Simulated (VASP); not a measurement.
# TiO2 (P1) in VASP: single point with LDA

Aim: the single point of TiO2 with LDA.

Everything below comes from runs of VASP 6.6.1. Logs are shortened: lines on timing, memory, paths and dates and some standing lists are left out, and cuts for length are marked.

### Step 1. The cell of the first run

The typed cell holds 9 atoms: a = 5.425 Å, b = 5.425 Å, c = 5.882 Å, α = 90.00°, β = 90.00°, γ = 120.00°.

### Step 2. Single point, LDA (atom 4 (O) moved -0.020 Å along Cartesian [1 1 0])

Contents of INCAR:

```
PREC = Accurate
ENCUT = 600
EDIFF = 1E-6
ISMEAR = 0
SIGMA = 0.05
LREAL = False
LASPH = True
NELM = 120
ALGO = Normal
ISIF = 2
LWAVE = False
LCHARG = False
GGA = CA
NBANDS = 46
GGA_COMPAT = False
```

Contents of KPOINTS:

```
regular mesh
0
Gamma
  6 6 4
```

Contents of POSCAR:

```
TiO2
1.0
    5.4253475240      0.0000000000      0.0000000000
   -2.7126737620      4.6984887801      0.0000000000
    0.0000000000      0.0000000000      5.8820684305
Ti O
3 6
Direct
    0.4567123787      0.0000000000      0.3333333333
    0.0000000000      0.4567123787      0.6666666667
    0.5432876213      0.5432876213      0.0000000000
    0.4106770109      0.2834301577      0.2258760546
    0.7135599095      0.1283485651      0.5592093880
    0.8716514349      0.5852113444      0.8925427213
    0.2864400905      0.4147886556      0.7741239454
    0.1283485651      0.7135599095      0.4407906120
    0.5852113444      0.8716514349      0.1074572787
```

Potentials or basis: VASP PAW LDA potentials, release 64 (Ti_sv, O).

Command:

```console
cat potpaw_LDA.64/Ti_sv/POTCAR potpaw_LDA.64/O/POTCAR > POTCAR
mpirun -np 1 vasp_std > vasp.out
```

OUTCAR:

```text
PREC = Accurate
   ENCUT = 600
   EDIFF = 1E-6
   ISMEAR = 0
   LREAL = False
   LASPH = True
   NELM = 120
   ISIF = 2
   GGA = CA

 ion  position               nearest neighbor table
   1  0.457  0.000  0.333-   4 1.79   8 1.79   9 1.79   5 1.79
   2  0.000  0.457  0.667-   5 1.79   7 1.79   6 1.79   8 1.79
   3  0.543  0.543  0.000-   9 1.79   6 1.79   7 1.79   4 1.80
   4  0.411  0.283  0.226-   1 1.79   3 1.80
   5  0.714  0.128  0.559-   2 1.79   1 1.79
   6  0.872  0.585  0.893-   3 1.79   2 1.79
   7  0.286  0.415  0.774-   2 1.79   3 1.79
   8  0.128  0.714  0.441-   1 1.79   2 1.79
   9  0.585  0.872  0.107-   3 1.79   1 1.79

  LATTYP: Found a hexagonal cell.
 ALAT       =     5.4253475240
 C/A-ratio  =     1.0841827928

  Lattice vectors:

 A1 = (   5.4253475240,   0.0000000000,   0.0000000000)
 A2 = (  -2.7126737620,   4.6984887801,   0.0000000000)
 A3 = (   0.0000000000,   0.0000000000,   5.8820684305)

Analysis of symmetry for initial positions (statically):
=====================================================================
 Subroutine PRICEL returns:
 Original cell was already a primitive cell.

 Routine SETGRP: Setting up the symmetry group for a
 hexagonal supercell.

 Subroutine GETGRP returns: Found  1 space group operations
 (whereof  1 operations were pure point group operations)
 out of a pool of 24 trial point group operations.

The static configuration has the point symmetry C_1 .

Analysis of symmetry for dynamics (positions and initial velocities):
=====================================================================
 Subroutine PRICEL returns:
 Original cell was already a primitive cell.

 Routine SETGRP: Setting up the symmetry group for a
 hexagonal supercell.

 Subroutine GETGRP returns: Found  1 space group operations
 (whereof  1 operations were pure point group operations)
 out of a pool of 24 trial point group operations.

The dynamic configuration has the point symmetry C_1 .

 Subroutine INISYM returns: Found  1 space group operations
 (whereof  1 operations are pure point group operations),
 and found     1 'primitive' translations

----------------------------------------------------------------------------------------

                                     Primitive cell

  volume of cell :     149.9394

  direct lattice vectors                    reciprocal lattice vectors
     5.425347524  0.000000000  0.000000000     0.184319990  0.106417196  0.000000000
    -2.712673762  4.698488780  0.000000000     0.000000000  0.212834391  0.000000000
     0.000000000  0.000000000  5.882068431     0.000000000  0.000000000  0.170008223

  length of vectors
     5.425347524  5.425347524  5.882068431     0.212834391  0.212834391  0.170008223

  position of ions in fractional coordinates (direct lattice)
     0.456712379  0.000000000  0.333333333
     0.000000000  0.456712379  0.666666667
     0.543287621  0.543287621  0.000000000
     0.410677011  0.283430158  0.225876055
     0.713559909  0.128348565  0.559209388
     0.871651435  0.585211344  0.892542721
     0.286440091  0.414788656  0.774123945
     0.128348565  0.713559909  0.440790612
     0.585211344  0.871651435  0.107457279

  ion indices of the primitive-cell ions
   primitive index   ion index
                 1           1
                 2           2
                 3           3
                 4           4
                 5           5
                 6           6
                 7           7
                 8           8
                 9           9

----------------------------------------------------------------------------------------

 KPOINTS: regular mesh

Automatic generation of k-mesh.
 Grid dimensions read from file:
 generate k-points for:    6    6    4

 Generating k-lattice:

  Cartesian coordinates                     Fractional coordinates (reciprocal lattice)
     0.030719998  0.017736199  0.000000000     0.166666667 -0.000000000  0.000000000
     0.000000000  0.035472399  0.000000000     0.000000000  0.166666667  0.000000000
     0.000000000  0.000000000  0.042502056     0.000000000  0.000000000  0.250000000

  Length of vectors
     0.035472399  0.035472399  0.042502056

  Shift w.r.t. Gamma in fractional coordinates (k-lattice)
     0.000000000  0.000000000  0.000000000

 Subroutine IBZKPT returns following result:
 ===========================================

 Found     76 irreducible k-points:

 Following reciprocal coordinates:
            Coordinates               Weight
  0.000000  0.000000  0.000000      1.000000
  0.166667  0.000000  0.000000      2.000000
  0.000000  0.166667  0.000000      2.000000
 -0.166667  0.166667  0.000000      2.000000
  0.333333  0.000000  0.000000      2.000000
  0.000000  0.333333  0.000000      2.000000
[... 16 lines left out ...]
  0.000000  0.166667  0.250000      2.000000
 -0.166667  0.166667  0.250000      2.000000
 [... further k-points ...]
   k-points           NKPTS =     76   k-points in BZ     NKDIM =     76   number of bands    NBANDS=     46
   number of dos      NEDOS =    301   number of ions     NIONS =      9
   total plane-waves  NPLWV = 110592
   dimension x,y,z NGX =    48 NGY =   48 NGZ =   48
   dimension x,y,z NGXF=    96 NGYF=   96 NGZF=   96
   ions per type =               3   6
   NGX,Y,Z   is equivalent  to a cutoff of  14.71, 14.71, 13.57 a.u.
   NGXF,Y,Z  is equivalent  to a cutoff of  29.42, 29.42, 27.13 a.u.
 SYSTEM =  unknown system
   PREC   = accura    normal or accurate (medium, high low for compatibility)
   ISTART =      0    job   : 0-new  1-cont  2-samecut
   ICHARG =      2    charge: 1-file 2-atom 10-const
   ISPIN  =      1    spin polarized calculation?
   LNONCOLLINEAR =      F non collinear calculations
   LSORBIT =      F    spin-orbit coupling
   LASPH  =      T    aspherical Exc in radial PAW
   ENCUT  =  600.0 eV  44.10 Ry    6.64 a.u.  10.84 10.84 11.75*2*pi/ulx,y,z
   NELM   =    120;   NELMIN=  2; NELMDL= -5     # of ELM steps
   EDIFF  = 0.1E-05   stopping-criterion for ELM
   LREAL  =      F    real-space projection
   EDIFFG = 0.1E-04   stopping-criterion for IOM
   NSW    =      0    number of steps for IOM
   IBRION =     -1    ionic relax: 0-MD 1-quasi-New 2-CG
   NFREE  =      0    steps in history (QN), initial steepest desc. (CG)
   ISIF   =      2    stress and relaxation
   ISYM   =      2    0-nonsym 1-usesym 2-fastsym
   POTIM  = 0.5000    time-step for ionic-motion
   TEBEG  =    0.0;   TEEND  =   0.0 temperature during run
   PSTRESS=    0.0 pullay stress
   NELECT =      72.0000    total number of electrons
   NUPDOWN=      -1.0000    fix difference up-down
   EMIN   =  10.00;   EMAX   =-10.00  energy-range for DOS
   EFERMI =   0.00;   METHOD = LEGACY
   ISMEAR =     0;   SIGMA  =   0.05  broadening in eV -4-tet -1-fermi 0-gaus
   EFERMI_NEDOS =   21; number of points for ismear=-14 and -15
   IALGO  =     38    algorithm
   IMIX   =      4    mixing-type and parameters
     AMIX     =   0.40;   BMIX     =  1.00
     AMIX_MAG =   1.60;   BMIX_MAG =  1.00
  volume/ion in A,a.u.               =      16.66       112.43
  Fermi-wavevector in a.u.,A,eV,Ry     =   1.281977  2.422586 22.360715  1.643466
  Thomas-Fermi vector in A             =   2.414316
   LORBIT       =      0    0 simple, 1 ext, 2 COOP (PROOUT), +10 PAW based schemes
   GGA     = CA    functional components
   LHFCALC =     F    Hartree Fock is set to
   AEXX    =    0.0000 exact exchange contribution
   IVDW    =     0    specifies the selected vdW correction
   LEPSILON=     F    determine dielectric tensor
   LRPA    =     F    only Hartree local field effects (RPA)
 non-spin polarized calculation
 Gauss-broadening in eV      SIGMA  =   0.05
  energy-cutoff  :      600.00
  volume of cell :      149.94
 maximum number of plane-waves:      5039
 NGX is ok and might be reduce to    48

 number of electron      72.0000015 magnetization

 Free energy of the ion-electron system (eV)
  ---------------------------------------------------
  ext. energy  EPLUGINS =         0.00000000
  ---------------------------------------------------
  free energy    TOTEN  =       -86.32740185 eV

  energy without entropy =      -86.32740185  energy(sigma->0) =      -86.32740185

 E-fermi :  -0.5477     XC(G=0):  -9.1006

 val. band max:       -0.8169070919   @ k =   0.5000   0.0000   0.0000
 cond. band min:       2.8252983084   @ k =   0.0000   0.0000   0.5000
 fundamental gap:      3.6422054003
 Fermi energy:        -0.5477178708

 k-point     1 :       0.0000    0.0000    0.0000
  band No.  band energies     occupation
      1     -55.2296      2.00000
      2     -55.2067      2.00000
      3     -55.1891      2.00000
      4     -32.1249      2.00000
      5     -32.0860      2.00000
      6     -32.0821      2.00000
[... 38 lines left out ...]
     45       4.7263      0.00000
     46       5.4053      0.00000

 k-point     2 :       0.1667    0.0000    0.0000
  band No.  band energies     occupation
      1     -55.2290      2.00000
      2     -55.2069      2.00000
      3     -55.1895      2.00000
      4     -32.1234      2.00000
      5     -32.0916      2.00000
      6     -32.0873      2.00000
[... 38 lines left out ...]
     45       5.0451      0.00000
     46       5.4193      0.00000

 k-point     3 :       0.0000    0.1667    0.0000
  band No.  band energies     occupation
      1     -55.2292      2.00000
      2     -55.2065      2.00000
      3     -55.1897      2.00000
      4     -32.1234      2.00000
      5     -32.0934      2.00000
      6     -32.0855      2.00000
[... 38 lines left out ...]
     45       5.0483      0.00000
     46       5.4195      0.00000

 k-point     4 :      -0.1667    0.1667    0.0000
  band No.  band energies     occupation
      1     -55.2288      2.00000
      2     -55.2074      2.00000
      3     -55.1893      2.00000
      4     -32.1236      2.00000
      5     -32.0937      2.00000
      6     -32.0837      2.00000
[... 920 lines left out ...]
     45       5.2370      0.00000
     46       5.5276      0.00000

 k-point    23 :       0.0000    0.1667    0.2500
  band No.  band energies     occupation
      1     -55.2287      2.00000
      2     -55.2075      2.00000
      3     -55.1892      2.00000
      4     -32.1178      2.00000
      5     -32.1036      2.00000
      6     -32.0854      2.00000
[... 38 lines left out ...]
     45       5.2439      0.00000
     46       5.5535      0.00000

 k-point    24 :      -0.1667    0.1667    0.2500
  band No.  band energies     occupation
      1     -55.2283      2.00000
      2     -55.2083      2.00000
      3     -55.1888      2.00000
      4     -32.1170      2.00000
      5     -32.1031      2.00000
      6     -32.0870      2.00000
[... 38 lines left out ...]
     45       5.2344      0.00000
     46       5.5257      0.00000

 [... further k-points ...]
[... 5 lines left out ...]
  --------------------------------------------------------------------------------------
  -------------------------------------------------------------------------------------
  Total        0.8149613      0.6599895      0.6787904     -0.0357158      0.1596828      0.0030105
  in kB        8.7082669      7.0523168      7.2532133     -0.3816415      1.7062906      0.0321688
  external PRESSURE =       7.6712657 kB  Pullay stress =       0.0000000 kB

 VOLUME and BASIS-vectors are now :
 -----------------------------------------------------------------------------
  energy-cutoff  :      600.00
  volume of cell :      149.94
      direct lattice vectors                 reciprocal lattice vectors
     5.425347524  0.000000000  0.000000000     0.184319990  0.106417196  0.000000000
    -2.712673762  4.698488780  0.000000000     0.000000000  0.212834391  0.000000000
     0.000000000  0.000000000  5.882068431     0.000000000  0.000000000  0.170008223

 POSITION                                       TOTAL-FORCE (eV/Angst)
 -----------------------------------------------------------------------------------
      2.47782      0.00000      1.96069        -0.050180     -0.022737      0.006538
     -1.23891      2.14586      3.92138         0.007955     -0.017445     -0.029249
      1.47376      2.55263      0.00000        -0.025692     -0.111128      0.116866
      1.45921      1.33169      1.32862        -0.051048      0.184460     -0.086227
      3.52314      0.60304      3.28931         0.039068     -0.048851      0.071013
      3.14152      2.74961      5.25000         0.021729      0.058248      0.079054
      0.42885      1.94888      4.55345         0.078102     -0.041507     -0.035531
     -1.23932      3.35265      2.59276        -0.078492     -0.037018     -0.036865
      0.81047      4.09544      0.63207         0.058558      0.035978     -0.085598
 -----------------------------------------------------------------------------------
    total drift:                                0.000994      0.001017     -0.000679

  FREE ENERGIE OF THE ION-ELECTRON SYSTEM (eV)
  ---------------------------------------------------
  free  energy   TOTEN  =       -86.3274018523 eV

  energy  without entropy=      -86.3274018523  energy(sigma->0) =      -86.32740185
```

Wall time 13 min (1 thread of AMD EPYC 7R13 (Zen 3), shared host); peak memory 0.55 GiB.

Results:

```
Free energy            : -86.3274 eV
Pressure               : 0.8 GPa
Largest force          : 0.210 eV/Å
Band gap on the k mesh : 3.64 eV (least direct gap 3.66 eV)
```

Forces in eV/Å, atoms in the order of the input:
```
Ti  -0.050 -0.023  0.007
Ti   0.008 -0.017 -0.029
Ti  -0.026 -0.111  0.117
O   -0.051  0.184 -0.086
O    0.039 -0.049  0.071
O    0.022  0.058  0.079
O    0.078 -0.042 -0.036
O   -0.078 -0.037 -0.037
O    0.059  0.036 -0.086
```

Levels at points of the mesh, in eV from the valence-band top:
```tsv
k point	band 34	band 35	band 36	band 37	band 38	band 39
(0.00, 0.00, 0.00)	-0.46	-0.32	-0.31	3.78	4.30	4.31
(0.50, 0.00, 0.00)	-0.74	-0.23	0.00	3.94	3.96	4.25
(0.00, 0.50, 0.00)	-0.75	-0.23	0.00	3.93	3.95	4.25
(0.50, 0.50, 0.00)	-0.74	-0.22	0.00	3.94	3.97	4.24
(0.00, 0.00, 0.50)	-0.08	-0.07	-0.02	3.64	4.06	4.08
(0.50, 0.00, 0.50)	-0.41	-0.28	-0.25	4.27	4.45	4.50
(0.00, 0.50, 0.50)	-0.41	-0.28	-0.27	4.26	4.43	4.51
(0.50, 0.50, 0.50)	-0.42	-0.28	-0.26	4.27	4.46	4.49
```

Caveat: the cell differs from its parent crystal (atom 4 (O) moved -0.020 Å along Cartesian [1 1 0]). A k mesh can miss the band edges.
